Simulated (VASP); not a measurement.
# LaH in VASP: a series of runs

The runs below take LaH through single point, relaxation of cell and atoms, with PBE.

Everything below comes from runs of VASP 6.6.1. Logs are shortened: lines on timing, memory, paths and dates and some standing lists are left out, and cuts for length are marked.

## (1) The cell of the first run

Symmetry: R-3m, No. 166, trigonal system. Conventional cell: a = 3.709 Å, b = 3.709 Å, c = 9.125 Å, α = 90.00°, β = 90.00°, γ = 120.00°. Within 3.5 Å of La (site symmetry -3m) lie 6 H at 2.63 Å. Within 3.5 Å of H (site symmetry -3m) lie 6 La at 2.63 Å.

The cell was generated, and may not be a known phase.

## (2) Single point, PBE

Contents of INCAR:

```
ALGO     = Normal         # electronic algorithm
EDIFF    = 1E-6           # SCF threshold, eV
ENCUT    = 500            # plane-wave cutoff, eV
GGA      = PE             # functional
GGA_COMPAT= F            
ISIF     = 2              # what is computed and relaxed
ISMEAR   = 0              # smearing method
LASPH    = T              # aspherical terms in the spheres
LCHARG   = T              # write CHGCAR
LELF     = T              # ELF
LMAXMIX  = 6              # l up to which the mixer works
LREAL    = F              # projectors in reciprocal space
LVHAR    = T            
LWAVE    = F              # write WAVECAR
NBANDS   = 13             # bands
NELM     = 200            # most SCF steps
PREC     = Accurate       # precision mode
SIGMA    = 0.2            # smearing width, eV
```

Contents of KPOINTS:

```
k-points
0
Gamma
  8 8 8
```

Contents of POSCAR:

```
LaH
1.0
    1.8545565627      1.0707287307      3.0415507470
   -1.8545565627      1.0707287307      3.0415507470
    0.0000000000     -2.1414574614      3.0415507470
La H
1 1
Direct
    0.0000000000      0.0000000000      0.0000000000
    0.5000000000      0.5000000000      0.5000000000
```

Potentials or basis: VASP PAW PBE potentials, release 64 (La, H).

The run is started by

```console
$ cat potpaw_PBE.64/La/POTCAR potpaw_PBE.64/H/POTCAR > POTCAR
$ mpirun -np 1 vasp_std > vasp.out
```

OUTCAR:

```text
EDIFF = 1E-6
   ENCUT = 500
   GGA = PE
   ISIF = 2
   ISMEAR = 0
   LASPH = T
   LREAL = F
   NELM = 200
   PREC = Accurate

 ion  position               nearest neighbor table
   1  0.000  0.000  0.000-
   2  0.500  0.500  0.500-

  LATTYP: Found a trigonal (rhomboedric) cell.
 ALAT       =     3.7197944843
 COS(alpha) =     0.5028673690

  Lattice vectors:

 A1 = (   1.8545565627,   1.0707287307,   3.0415507470)
 A2 = (  -1.8545565627,   1.0707287307,   3.0415507470)
 A3 = (   0.0000000000,  -2.1414574614,   3.0415507470)

Analysis of symmetry for initial positions (statically):
=====================================================================
 Subroutine PRICEL returns:
 Original cell was already a primitive cell.

 Routine SETGRP: Setting up the symmetry group for a
 trigonal (rhombohedral) supercell.

 Subroutine GETGRP returns: Found 12 space group operations
 (whereof 12 operations were pure point group operations)
 out of a pool of 12 trial point group operations.

The static configuration has the point symmetry D_3d.

Analysis of symmetry for dynamics (positions and initial velocities):
=====================================================================
 Subroutine PRICEL returns:
 Original cell was already a primitive cell.

 Routine SETGRP: Setting up the symmetry group for a
 trigonal (rhombohedral) supercell.

 Subroutine GETGRP returns: Found 12 space group operations
 (whereof 12 operations were pure point group operations)
 out of a pool of 12 trial point group operations.

The dynamic configuration has the point symmetry D_3d.

 Subroutine INISYM returns: Found 12 space group operations
 (whereof 12 operations are pure point group operations),
 and found     1 'primitive' translations

----------------------------------------------------------------------------------------

                                     Primitive cell

  volume of cell :      36.2381

  direct lattice vectors                    reciprocal lattice vectors
     1.854556563  1.070728731  3.041550747     0.269606228  0.155657228  0.109593218
    -1.854556563  1.070728731  3.041550747    -0.269606228  0.155657228  0.109593218
     0.000000000 -2.141457461  3.041550747     0.000000000 -0.311314457  0.109593218

  length of vectors
     3.719794484  3.719794484  3.719794484     0.330041459  0.330041459  0.330041459

  position of ions in fractional coordinates (direct lattice)
     0.000000000  0.000000000  0.000000000
[... 86 lines left out ...]
   POTIM  = 0.5000    time-step for ionic-motion
   TEBEG  =    0.0;   TEEND  =   0.0 temperature during run
   PSTRESS=    0.0 pullay stress
   NELECT =      12.0000    total number of electrons
   NUPDOWN=      -1.0000    fix difference up-down
   EMIN   =  10.00;   EMAX   =-10.00  energy-range for DOS
   EFERMI =   0.00;   METHOD = LEGACY
   ISMEAR =     0;   SIGMA  =   0.20  broadening in eV -4-tet -1-fermi 0-gaus
   EFERMI_NEDOS =   21; number of points for ismear=-14 and -15
   IALGO  =     38    algorithm
   IMIX   =      4    mixing-type and parameters
     AMIX     =   0.40;   BMIX     =  1.00
     AMIX_MAG =   1.60;   BMIX_MAG =  1.00
  volume/ion in A,a.u.               =      18.12       122.27
  Fermi-wavevector in a.u.,A,eV,Ry     =   1.132609  2.140320 17.453593  1.282803
  Thomas-Fermi vector in A             =   2.269310
   LORBIT       =      0    0 simple, 1 ext, 2 COOP (PROOUT), +10 PAW based schemes
   GGA     = PE    functional components
   LHFCALC =     F    Hartree Fock is set to
   AEXX    =    0.0000 exact exchange contribution
   IVDW    =     0    specifies the selected vdW correction
   LEPSILON=     F    determine dielectric tensor
   LRPA    =     F    only Hartree local field effects (RPA)
 non-spin polarized calculation
 Gauss-broadening in eV      SIGMA  =   0.20
  energy-cutoff  :      500.00
  volume of cell :       36.24
 maximum number of plane-waves:       941
   NGX = 13   NGY = 13   NGZ = 13

 number of electron      11.9999999 magnetization

 Free energy of the ion-electron system (eV)
  ---------------------------------------------------
  ext. energy  EPLUGINS =         0.00000000
  ---------------------------------------------------
  free energy    TOTEN  =        -9.14229965 eV

  energy without entropy =       -9.12244177  energy(sigma->0) =       -9.13237071

 E-fermi :   8.7110     XC(G=0): -10.0757

 val. band max:        8.6680132218   @ k =  -0.1250   0.2500   0.1250
 cond. band min:       8.7302548240   @ k =  -0.2500   0.2500   0.0000
 fundamental gap:      0.0622416022
 Fermi energy:         8.7110293545

 k-point     1 :       0.0000    0.0000    0.0000
  band No.  band energies     occupation
      1     -24.2759      2.00000
      2      -7.2271      2.00000
      3      -7.2153      2.00000
      4      -7.2153      2.00000
      5       2.5531      2.00000
      6       9.9124      0.00000
      7       9.9143      0.00000
      8       9.9702      0.00000
      9       9.9702      0.00000
     10      10.3426      0.00000
     11      10.3521      0.00000
     12      10.3521      0.00000
     13      11.0864      0.00000
[... 354 lines left out ...]
  band No.  band energies     occupation
      1     -24.1163      2.00000
      2      -8.2828      2.00000
      3      -7.5428      2.00000
      4      -7.3215      2.00000
      5       4.3173      2.00000
      6       7.9587      2.00000
      7       9.0198      0.02901
      8       9.8759      0.00000
      9      10.3055      0.00000
     10      10.4612      0.00000
     11      10.5374      0.00000
     12      10.9461      0.00000
     13      11.0008      0.00000

 [... further k-points ...]

------------------------ aborting loop because EDIFF is reached ----------------------------------------

  FORCE on cell =-STRESS in cart. coord.  units (eV):
  Direction    XX          YY          ZZ          XY          YZ          ZX
  --------------------------------------------------------------------------------------
  -------------------------------------------------------------------------------------
  Total        0.1035690      0.1035690      0.0287981      0.0000000     -0.0000000      0.0000000
  in kB        4.5790425      4.5790425      1.2732361      0.0000000     -0.0000000      0.0000000
  external PRESSURE =       3.4771070 kB  Pullay stress =       0.0000000 kB

 VOLUME and BASIS-vectors are now :
 -----------------------------------------------------------------------------
  energy-cutoff  :      500.00
  volume of cell :       36.24
      direct lattice vectors                 reciprocal lattice vectors
     1.854556563  1.070728731  3.041550747     0.269606228  0.155657228  0.109593218
    -1.854556563  1.070728731  3.041550747    -0.269606228  0.155657228  0.109593218
     0.000000000 -2.141457461  3.041550747     0.000000000 -0.311314457  0.109593218

 POSITION                                       TOTAL-FORCE (eV/Angst)
 -----------------------------------------------------------------------------------
      0.00000      0.00000      0.00000        -0.000000      0.000000     -0.000000
      0.00000      0.00000      4.56233         0.000000     -0.000000      0.000000
 -----------------------------------------------------------------------------------
    total drift:                                0.000000      0.000000      0.000000

  FREE ENERGIE OF THE ION-ELECTRON SYSTEM (eV)
  ---------------------------------------------------
  free  energy   TOTEN  =        -9.1422996540 eV

  energy  without entropy=       -9.1224417737  energy(sigma->0) =       -9.13237071
```

OSZICAR:

```text
N       E                     dE             d eps       ncg     rms          rms(c)
DAV:   1     0.959160136103E+02    0.95916E+02   -0.42599E+03  1722   0.124E+03
DAV:   2    -0.235347294623E+01   -0.98269E+02   -0.92131E+02  2098   0.185E+02
DAV:   3    -0.898670004467E+01   -0.66332E+01   -0.64153E+01  2270   0.788E+01
DAV:   4    -0.933227846366E+01   -0.34558E+00   -0.34265E+00  3272   0.120E+01
DAV:   5    -0.934044211587E+01   -0.81637E-02   -0.81584E-02  2648   0.186E+00    0.350E+00
DAV:   6    -0.916976726013E+01    0.17067E+00   -0.28421E-01  2903   0.263E+00    0.188E+00
DAV:   7    -0.913664186073E+01    0.33125E-01   -0.20368E-01  2394   0.230E+00    0.571E-01
DAV:   8    -0.914193726571E+01   -0.52954E-02   -0.21481E-02  2814   0.121E+00    0.210E-01
DAV:   9    -0.914229599880E+01   -0.35873E-03   -0.13839E-03  3085   0.348E-01    0.516E-02
DAV:  10    -0.914230278479E+01   -0.67860E-05   -0.11045E-04  2682   0.749E-02    0.193E-02
DAV:  11    -0.914229995696E+01    0.28278E-05   -0.18776E-05  3111   0.285E-02    0.729E-03
DAV:  12    -0.914229965403E+01    0.30294E-06   -0.14479E-06  3165   0.149E-02
   1 F= -.91422997E+01 E0= -.91323707E+01  d E =-.198579E-01
```

Wall time 42 s (1 thread of Intel Xeon (Emerald Rapids), shared host); peak memory 0.19 GiB.

Results:

| Quantity | Value |
| --- | --- |
| Free energy | -9.1423 eV |
| Pressure | 0.3 GPa |
| Band gap on the k mesh | zero (bands 6 and 7 overlap by 1.25 eV) |

Levels at points of the mesh, in eV from the Fermi level:
| k point | band 4 | band 5 | band 6 | band 7 | band 8 | band 9 |
| --- | --- | --- | --- | --- | --- | --- |
| (0.00, 0.00, 0.00) | -15.93 | -6.16 | 1.20 | 1.20 | 1.26 | 1.26 |
| (0.50, 0.00, 0.00) | -16.12 | -3.26 | -2.17 | 0.72 | 0.77 | 1.53 |
| (0.50, 0.50, 0.00) | -16.47 | -5.83 | -1.72 | 1.79 | 1.79 | 1.82 |
| (0.50, 0.50, 0.50) | -16.11 | -3.26 | -2.17 | 0.77 | 0.77 | 1.52 |

Caveat: spin-orbit coupling is left out, which moves the levels of the heavy elements.

(Part 1 of 3 ends here.)

The gap in the log of VASP goes by the Fermi energy; the results here count the filled bands.